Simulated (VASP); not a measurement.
HfO2: electric field gradients with PBE

The system is HfO2.

```
Hf O
1.0
     5.11800    0.00000    0.00000
     0.00000    5.18570    0.00000
    -0.85866    0.00000    5.21387
Hf O
4 8
Direct
  0.27670 0.04188 0.20813
  0.72330 0.54188 0.29187
  0.72330 0.95812 0.79187
  0.27670 0.45812 0.70813
  0.44655 0.75838 0.48027
  0.55345 0.25838 0.01973
  0.55345 0.24162 0.51973
  0.44655 0.74162 0.98027
  0.07264 0.33925 0.33895
  0.92736 0.83925 0.16105
  0.92736 0.66075 0.66105
  0.07264 0.16075 0.83895
```

- Program: VASP 6.6.1
- Task: electric field gradients
- Functional: PBE
- Potentials or basis: VASP PAW PBE potentials, release 64 (Hf_pv, O)
- Cutoff: 520 eV
- k mesh: 5 × 5 × 5
- Occupations: fermi-dirac, width 0.02 eV
- Spin: non-collinear spin, zero start, spin-orbit coupling
- Dipole correction: no
- Further INCAR settings: ALGO = Normal; EDIFF = 1e-08; NBANDS = 110

```json
{
 "Pressure": "1.8 GPa",
 "Largest force": "0.071 eV/Å",
 "Net moment": "0.00 μB per cell",
 "Largest electric field gradient by atom": "Hf +105.6; O +10.8, -11.4 (each value once) V/Å²",
 "Valence electrons inside the program's atomic spheres": "Hf 8.46; O 5.10, 5.11 (each value once)"
}
```

Forces in eV/Å, atoms in the order of the input:
```
Hf  -0.049  0.021 -0.046
Hf   0.049  0.021  0.046
Hf   0.049 -0.021  0.046
Hf  -0.049 -0.021 -0.046
O    0.045 -0.001 -0.009
O   -0.045 -0.001  0.009
O   -0.045  0.001  0.009
O    0.045  0.001 -0.009
O    0.002 -0.007  0.041
O   -0.002 -0.007 -0.041
O   -0.002  0.007 -0.041
O    0.002  0.007  0.041
```

Stress tensor (GPa, compression positive):
```
 1.40  0.00 -0.36
 0.00  2.36  0.00
-0.36  0.00  1.75
```

Moments on the atoms (μB; x, y, z):
```
Hf  0.00 0.00 0.00
Hf  0.00 0.00 0.00
Hf  0.00 0.00 0.00
Hf  0.00 0.00 0.00
O   0.00 0.00 0.00
O   0.00 0.00 0.00
O   0.00 0.00 0.00
O   0.00 0.00 0.00
O   0.00 0.00 0.00
O   0.00 0.00 0.00
O   0.00 0.00 0.00
O   0.00 0.00 0.00
```

Electric field gradients, principal values (V/Å²):
```tsv
atom	least	middle	greatest (by size)
1 Hf	-43.649	-61.964	105.613
2 Hf	-43.649	-61.964	105.613
3 Hf	-43.649	-61.964	105.613
4 Hf	-43.649	-61.964	105.613
5 O	-0.361	-10.401	10.762
6 O	-0.361	-10.401	10.762
7 O	-0.361	-10.401	10.762
8 O	-0.361	-10.401	10.762
9 O	0.617	10.783	-11.399
10 O	0.617	10.783	-11.399
11 O	0.617	10.783	-11.399
12 O	0.617	10.783	-11.399
```

Run time: 5 min on 4 MPI ranks on Intel(R) Xeon(R) 6975P-C (Granite Rapids) (shared host), peak memory 1 GiB a rank.

Caveat: without QUAD_EFG the Cq values of the log hold for a quadrupole moment of 1 mb, not for the nuclei.
